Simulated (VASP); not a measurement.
# Ag (P-1) in VASP: single point with r2SCAN

Aim: the single point of Ag with r2SCAN.

All numbers are computed with VASP 6.6.1; they aren't measurements. Logs are shortened: lines on timing, memory, paths and dates and some standing lists are left out, and cuts for length are marked.

## Step 1: The cell of the first run

The typed cell holds 2 atoms: a = 5.143 Å, b = 2.804 Å, c = 2.636 Å, α = 71.24°, β = 77.03°, γ = 100.80°.

## Step 2: Single point, r2SCAN

File POSCAR:

```
Ag
1.0
    4.6725927400      0.7334525700      2.0192303400
   -1.6244379400      0.9757445500      2.0664395100
    0.0547351900     -1.7130868100      2.0021002400
Ag
2
Direct
    0.9979292417      0.8983985853      0.0599357189
    0.4862637583      0.5337874147      1.0043552811
```

File INCAR.step1:

```
SYSTEM = Ag
PREC     = Accurate       ! precision mode
ENCUT    = 550            ! plane-wave cutoff, eV
ISMEAR   = -1             ! smearing method
SIGMA    = 0.1            ! smearing width, eV
LREAL    = .FALSE.        ! projectors in reciprocal space
LASPH    = .TRUE.         ! aspherical terms in the spheres
NELM     = 120            ! most SCF steps
NBANDS   = 18             ! bands
GGA      = PE             ! functional
ALGO     = Normal         ! electronic algorithm
EDIFF    = 1E-5           ! SCF threshold, eV
LWAVE    = .TRUE.         ! write WAVECAR
LCHARG   = .FALSE.        ! write CHGCAR
GGA_COMPAT= .FALSE.
```

File INCAR.step2:

```
SYSTEM = Ag
PREC     = Accurate       ! precision mode
ENCUT    = 550            ! plane-wave cutoff, eV
EDIFF    = 1E-6           ! SCF threshold, eV
ISMEAR   = -1             ! smearing method
SIGMA    = 0.1            ! smearing width, eV
LREAL    = .FALSE.        ! projectors in reciprocal space
LASPH    = .TRUE.         ! aspherical terms in the spheres
NELM     = 120            ! most SCF steps
ALGO     = Normal         ! electronic algorithm
ISIF     = 2              ! what is computed and relaxed
LWAVE    = .FALSE.        ! write WAVECAR
LCHARG   = .FALSE.        ! write CHGCAR
METAGGA  = R2SCAN         ! meta-GGA
LMIXTAU  = .TRUE.       
NBANDS   = 18             ! bands
ISTART   = 1            
GGA_COMPAT= .FALSE.
```

File KPOINTS:

```
Automatic mesh
0
Gamma
  4 7 7
  0 0 0.5
```

Potentials or basis: VASP PAW PBE potentials, release 64 (Ag).

The run is started by

```sh
$ cat potpaw_PBE.64/Ag/POTCAR > POTCAR
$ cp INCAR.step1 INCAR
$ mpirun -np 1 vasp_std > vasp.out
$ cp INCAR.step2 INCAR
$ mpirun -np 1 vasp_std > vasp.out
```

OUTCAR:

```text
SYSTEM = Ag
   PREC = Accurate
   ENCUT = 550
   EDIFF = 1E-6
   ISMEAR = -1
   LREAL = .FALSE.
   LASPH = .TRUE.
   NELM = 120
   ISIF = 2
   METAGGA = R2SCAN
   ISTART = 1

 ion  position               nearest neighbor table
   1  0.998  0.898  0.060-   2 2.69   2 2.74   2 2.88   2 2.93   2 3.04   2 3.45
   2  0.486  0.534  0.004-   1 2.69   1 2.74   1 2.88   1 2.93   1 3.04   1 3.45

  LATTYP: Found a triclinic cell.
 ALAT       =     5.1427975609
 B/A-ratio  =     1.3091499811
 C/A-ratio  =     1.7213157827
 COS(alpha) =     0.0101821862
 COS(beta)  =     0.6552364166
 COS(gamma) =     0.7540368653

  Lattice vectors:

 A1 = (  -4.6725927400,  -0.7334525700,  -2.0192303400)
 A2 = (  -6.2422954900,  -1.4707948300,   2.0493094100)
 A3 = (  -3.1576251800,   1.7169765000,  -8.0898703300)

Analysis of symmetry for initial positions (statically):
=====================================================================
 Subroutine PRICEL returns:
 Original cell was already a primitive cell.

 Routine SETGRP: Setting up the symmetry group for a
 triclinic supercell.

 Subroutine GETGRP returns: Found  2 space group operations
 (whereof  1 operations were pure point group operations)
 out of a pool of  2 trial point group operations.

The static configuration has the point symmetry C_1 .
 The point group associated with its full space group is S_2 .

Analysis of symmetry for dynamics (positions and initial velocities):
=====================================================================
 Subroutine PRICEL returns:
 Original cell was already a primitive cell.

 Routine SETGRP: Setting up the symmetry group for a
 triclinic supercell.

 Subroutine GETGRP returns: Found  2 space group operations
 (whereof  1 operations were pure point group operations)
 out of a pool of  2 trial point group operations.

The dynamic configuration has the point symmetry C_1 .
 The point group associated with its full space group is S_2 .

 Subroutine INISYM returns: Found  2 space group operations
 (whereof  1 operations are pure point group operations),
 and found     1 'primitive' translations

----------------------------------------------------------------------------------------

                                     Primitive cell

  volume of cell :      33.6487

  direct lattice vectors                    reciprocal lattice vectors
     4.672592740  0.733452570  2.019230340     0.163261449  0.100015714  0.081114547
    -1.624437940  0.975744550  2.066439510    -0.146441574  0.274735358  0.239079451
     0.054735190 -1.713086810  2.002100240    -0.013510721 -0.384435678  0.170904441

  length of vectors
     5.142797561  2.803756105  2.635539362     0.207935119  0.392534884  0.420929517

  position of ions in fractional coordinates (direct lattice)
     0.997929242  0.898398585  0.059935719
     0.486263758  0.533787415  0.004355281

  ion indices of the primitive-cell ions
   primitive index   ion index
                 1           1
                 2           2

----------------------------------------------------------------------------------------

 KPOINTS: Automatic mesh

Automatic generation of k-mesh.
 Grid dimensions read from file:
 generate k-points for:    4    7    7

 Generating k-lattice:

  Cartesian coordinates                     Fractional coordinates (reciprocal lattice)
     0.040815362  0.025003928  0.020278637     0.250000000 -0.000000000  0.000000000
    -0.020920225  0.039247908  0.034154207    -0.000000000  0.142857143 -0.000000000
    -0.001930103 -0.054919383  0.024414920     0.000000000  0.000000000  0.142857143

  Length of vectors
     0.051983780  0.056076412  0.060132788

  Shift w.r.t. Gamma in fractional coordinates (k-lattice)
     0.000000000  0.000000000  0.500000000

 Subroutine IBZKPT returns following result:
 ===========================================

 Found     99 irreducible k-points:

 Following reciprocal coordinates:
            Coordinates               Weight
  0.000000  0.000000  0.071429      2.000000
  0.250000  0.000000  0.071429      2.000000
  0.500000 -0.000000  0.071429      2.000000
 -0.250000  0.000000  0.071429      2.000000
 -0.000000  0.142857  0.071429      2.000000
  0.250000  0.142857  0.071429      2.000000
[... 16 lines left out ...]
  0.500000 -0.285714  0.071429      2.000000
 -0.250000 -0.285714  0.071429      2.000000
 [... further k-points ...]
   k-points           NKPTS =     99   k-points in BZ     NKDIM =     99   number of bands    NBANDS=     18
   number of dos      NEDOS =    301   number of ions     NIONS =      2
   total plane-waves  NPLWV =  19200
   dimension x,y,z NGX =    40 NGY =   24 NGZ =   20
   dimension x,y,z NGXF=    80 NGYF=   48 NGZF=   40
   ions per type =               2
   NGX,Y,Z   is equivalent  to a cutoff of  12.93, 14.23, 12.62 a.u.
   NGXF,Y,Z  is equivalent  to a cutoff of  25.86, 28.46, 25.23 a.u.
 SYSTEM =  Ag
   PREC   = accura    normal or accurate (medium, high low for compatibility)
   ISTART =      1    job   : 0-new  1-cont  2-samecut
   ICHARG =      0    charge: 1-file 2-atom 10-const
   ISPIN  =      1    spin polarized calculation?
   LNONCOLLINEAR =      F non collinear calculations
   LSORBIT =      F    spin-orbit coupling
   LASPH  =      T    aspherical Exc in radial PAW
   ENCUT  =  550.0 eV  40.42 Ry    6.36 a.u.   9.83  5.36  5.04*2*pi/ulx,y,z
   NELM   =    120;   NELMIN=  2; NELMDL=  0     # of ELM steps
   EDIFF  = 0.1E-05   stopping-criterion for ELM
   LREAL  =      F    real-space projection
   EDIFFG = 0.1E-04   stopping-criterion for IOM
   NSW    =      0    number of steps for IOM
   IBRION =     -1    ionic relax: 0-MD 1-quasi-New 2-CG
   NFREE  =      0    steps in history (QN), initial steepest desc. (CG)
   ISIF   =      2    stress and relaxation
   ISYM   =      2    0-nonsym 1-usesym 2-fastsym
   POTIM  = 0.5000    time-step for ionic-motion
   TEBEG  =    0.0;   TEEND  =   0.0 temperature during run
   PSTRESS=    0.0 pullay stress
   NELECT =      22.0000    total number of electrons
   NUPDOWN=      -1.0000    fix difference up-down
   EMIN   =  10.00;   EMAX   =-10.00  energy-range for DOS
   EFERMI =   0.00;   METHOD = LEGACY
   ISMEAR =    -1;   SIGMA  =   0.10  broadening in eV -4-tet -1-fermi 0-gaus
   EFERMI_NEDOS =   21; number of points for ismear=-14 and -15
   IALGO  =     38    algorithm
   IMIX   =      4    mixing-type and parameters
     AMIX     =   0.40;   BMIX     =  1.00
     AMIX_MAG =   1.60;   BMIX_MAG =  1.00
  volume/ion in A,a.u.               =      16.82       113.54
  Fermi-wavevector in a.u.,A,eV,Ry     =   1.420888  2.685089 27.469106  2.018922
  Thomas-Fermi vector in A             =   2.541756
   LORBIT       =      0    0 simple, 1 ext, 2 COOP (PROOUT), +10 PAW based schemes
   METAGGA = R2SCAN    functional components
   LHFCALC =     F    Hartree Fock is set to
   AEXX    =    0.0000 exact exchange contribution
   IVDW    =     0    specifies the selected vdW correction
   LEPSILON=     F    determine dielectric tensor
   LRPA    =     F    only Hartree local field effects (RPA)
 non-spin polarized calculation
  energy-cutoff  :      550.00
  volume of cell :       33.65
 maximum number of plane-waves:       999
   NGX = 19   NGY = 11   NGZ = 11

 number of electron      21.9999999 magnetization

 Free energy of the ion-electron system (eV)
  ---------------------------------------------------
  ext. energy  EPLUGINS =         0.00000000
  ---------------------------------------------------
  free energy    TOTEN  =       -42.41739907 eV

  energy without entropy =      -42.40088050  energy(sigma->0) =      -42.40913979

 E-fermi :   8.7998     XC(G=0): -13.0224

 val. band max:        8.7625661005   @ k =   0.2500   0.2857   0.2143
 cond. band min:       8.8157789813   @ k =   0.5000   0.1429   0.3571
 fundamental gap:      0.0532128808
 Fermi energy:         8.7997751879

 k-point     1 :       0.0000    0.0000    0.0714
  band No.  band energies     occupation
      1       0.7328      2.00000
      2       1.8199      2.00000
      3       2.5415      2.00000
      4       2.5787      2.00000
      5       2.8245      2.00000
      6       4.3151      2.00000
[... 10 lines left out ...]
     17      26.3323      0.00000
     18      27.4696      0.00000

 k-point     2 :       0.2500    0.0000    0.0714
  band No.  band energies     occupation
      1       1.0373      2.00000
      2       1.8181      2.00000
      3       2.4445      2.00000
      4       2.6561      2.00000
      5       3.0656      2.00000
      6       4.1166      2.00000
[... 10 lines left out ...]
     17      26.6442      0.00000
     18      28.0089      0.00000

 k-point     3 :       0.5000   -0.0000    0.0714
  band No.  band energies     occupation
      1       1.8148      2.00000
      2       1.8810      2.00000
      3       2.4568      2.00000
      4       2.6864      2.00000
      5       3.3988      2.00000
      6       3.7839      2.00000
[... 10 lines left out ...]
     17      27.8341      0.00000
     18      28.3083      0.00000

 k-point     4 :      -0.2500    0.0000    0.0714
  band No.  band energies     occupation
      1       1.3260      2.00000
      2       1.9151      2.00000
      3       2.4253      2.00000
      4       2.5547      2.00000
      5       3.0526      2.00000
      6       4.0277      2.00000
[... 375 lines left out ...]
      4       2.7501      2.00000
      5       3.6906      2.00000
      6       4.2437      2.00000
[... 10 lines left out ...]
     17      25.5953      0.00000
     18      28.0065      0.00000

 k-point    23 :       0.5000   -0.2857    0.0714
  band No.  band energies     occupation
      1       1.7852      2.00000
      2       1.8770      2.00000
      3       2.4032      2.00000
      4       2.8748      2.00000
      5       3.7839      2.00000
      6       4.1194      2.00000
[... 10 lines left out ...]
     17      24.6454      0.00000
     18      25.1702      0.00000

 k-point    24 :      -0.2500   -0.2857    0.0714
  band No.  band energies     occupation
      1       1.9304      2.00000
      2       2.1245      2.00000
      3       2.5133      2.00000
      4       3.0518      2.00000
      5       3.3101      2.00000
      6       4.2753      2.00000
[... 10 lines left out ...]
     17      23.3433      0.00000
     18      23.8682      0.00000

 [... further k-points ...]

------------------------ aborting loop because EDIFF is reached ----------------------------------------

  FORCE on cell =-STRESS in cart. coord.  units (eV):
  Direction    XX          YY          ZZ          XY          YZ          ZX
  --------------------------------------------------------------------------------------
  -------------------------------------------------------------------------------------
  Total        0.8287253      1.2201793      3.5956966      0.4520761     -0.9834716      0.6309459
  in kB       39.4596670     58.0987111    171.2087163     21.5255562    -46.8278998     30.0424218
  external PRESSURE =      89.5890315 kB  Pullay stress =       0.0000000 kB

 VOLUME and BASIS-vectors are now :
 -----------------------------------------------------------------------------
  energy-cutoff  :      550.00
  volume of cell :       33.65
      direct lattice vectors                 reciprocal lattice vectors
     4.672592740  0.733452570  2.019230340     0.163261449  0.100015714  0.081114547
    -1.624437940  0.975744550  2.066439510    -0.146441574  0.274735358  0.239079451
     0.054735190 -1.713086810  2.002100240    -0.013510721 -0.384435678  0.170904441

 POSITION                                       TOTAL-FORCE (eV/Angst)
 -----------------------------------------------------------------------------------
      3.20680      1.50587      3.99153         0.002613      0.001820     -0.000197
      1.40525      0.87003      2.09364        -0.002613     -0.001820      0.000197
 -----------------------------------------------------------------------------------
    total drift:                                0.000017     -0.000019      0.000021

  FREE ENERGIE OF THE ION-ELECTRON SYSTEM (eV)
  ---------------------------------------------------
  free  energy   TOTEN  =       -42.4173990745 eV

  energy  without entropy=      -42.4008805008  energy(sigma->0) =      -42.40913979
```

Wall time 4.3 min (1 thread of Intel Xeon 8481C, shared host); peak memory 0.19 GiB.

What came out:

```yaml
Free_energy: -42.4174 eV
Pressure: 9.0 GPa
Largest_force: 0.003 eV/Å
Band_gap_on_the_k_mesh: zero (bands 11 and 12 overlap by 6.31 eV)
```

Forces on the atoms (eV/Å):
```
Ag   0.003  0.002  0.000
Ag  -0.003 -0.002  0.000
```

Caveat: the k points lie up to 0.38 Å⁻¹ apart, too coarse for converged energies and pressures of a metal; the PAW data sets were made with another functional, which shifts forces and pressure a little.

The gap in the log of VASP goes by the Fermi energy; the results here count the filled bands.